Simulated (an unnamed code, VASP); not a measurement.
**V2O5: VASP beside the unnamed code**

Contents of INCAR:

```
SYSTEM = V2O5
PREC = Accurate
ENCUT = 520
EDIFF = 1E-6
ISMEAR = 0
SIGMA = 0.1
LREAL = .FALSE.
LASPH = .TRUE.
NELM = 150
ALGO = Normal
ISIF = 2
LWAVE = .FALSE.
LCHARG = .FALSE.
ISPIN = 2
MAGMOM = -2 2 0 0 0 0 0
LORBIT = 11
LMAXMIX = 4
GGA = PE
NBANDS = 41
```

Contents of KPOINTS:

```
Automatic mesh
0
G
  3 3 4
  0 0 0
```

Contents of POSCAR:

```
V2O5
1.0
    6.9926752600      0.0000000000      0.0000000000
   -3.4963376300      6.0558344100      0.0000000000
    0.0000000000      0.0000000000      4.2080885900
V O
2 5
Direct
    0.3333333300      0.6666666700      0.5000000000
    0.6666666700      0.3333333300      0.5000000000
    0.3333333300      0.6666666700      0.9168268500
    0.0000000000      0.5000000000      0.5032921900
    0.5000000000      0.5000000000      0.5032921900
    0.5000000000      0.0000000000      0.5032921900
    0.6666666700      0.3333333300      0.9168268500
```

Input for the unnamed code:

```yaml
crystal:
  lattice:
    - [6.99267526, 0.0, 0.0]
    - [-3.49633763, 6.05583441, 0.0]
    - [0.0, 0.0, 4.20808859]
  atoms:
    - { symbol: V, position: [0.33333333, 0.66666667, 0.5], spin: -2.0 }
    - { symbol: V, position: [0.66666667, 0.33333333, 0.5], spin: 2.0 }
    - { symbol: O, position: [0.33333333, 0.66666667, 0.91682685] }
    - { symbol: O, position: [0.0, 0.5, 0.50329219] }
    - { symbol: O, position: [0.5, 0.5, 0.50329219] }
    - { symbol: O, position: [0.5, 0.0, 0.50329219] }
    - { symbol: O, position: [0.66666667, 0.33333333, 0.91682685] }
basis:
  ecutwfc: 420
kpoints:
  mp_grid: { grid: [3, 3, 4] }
hamiltonian:
  xc: pbe
scf:
  occupations: { method: gaussian, width: 0.1 }
  lower_state_search: "off"
output:
  forces: true
  stress: true
  eigenvalues: true
  populations: true
magnetization:
  spin_polarized: true
```

Alike in both runs: task single point; functional PBE; k mesh 3 × 3 × 4; occupations gaussian, width 0.1 eV; collinear spin.

```csv
,VASP,unnamed code
version,VASP 6.6.1,unnamed code
potentials or method,"VASP PAW PBE potentials, release 64 (V_sv, O), cutoff 520 eV","scalar-relativistic, plane waves, PAW"
valence electrons in the cell,56,56
```

|  | VASP | unnamed code | unnamed code less VASP |
| --- | --- | --- | --- |
| gap on the k mesh at the Fermi level (eV) | 0.54 | 0.56 | +0.019 |
| least direct gap on the mesh (eV) | 0.55 | 0.57 | +0.018 |
| pressure (GPa) | -18.3 | -18.6 | -0.28 |
| traceless stress, the component that is largest in VASP (GPa) | 1.57 | 1.36 | -0.212 |
| rms of the force components (eV/Å) | 1.882 | 1.955 | +0.0739 |
| net moment per atom (μB) | 0.00 | 0.00 | 0.000 |

Atom by atom the forces differ by 0.080 eV/Å (rms over components). The unnamed code's warnings: seeded moment not kept.

Run times:

|  | VASP | unnamed code |
| --- | --- | --- |
| wall time | not given | 31 s |
| run on | 1 core | 1 thread |
| processor | Intel Xeon Platinum 8259CL (Skylake/Cascade Lake) | Arm Neoverse V1 |
| launch command | `mpirun -np 1 vasp_std > vasp.out` | `dft run input.yaml --threads 1 --pin off --max-ram 2560MiB --backend cpu --events-out ev --progress --plain --runs-dir out` |

Each run was timed once on a shared host, so it is rough. A time includes anything else that the run computed. The unnamed code was a development build. These times show the scale of the cost.
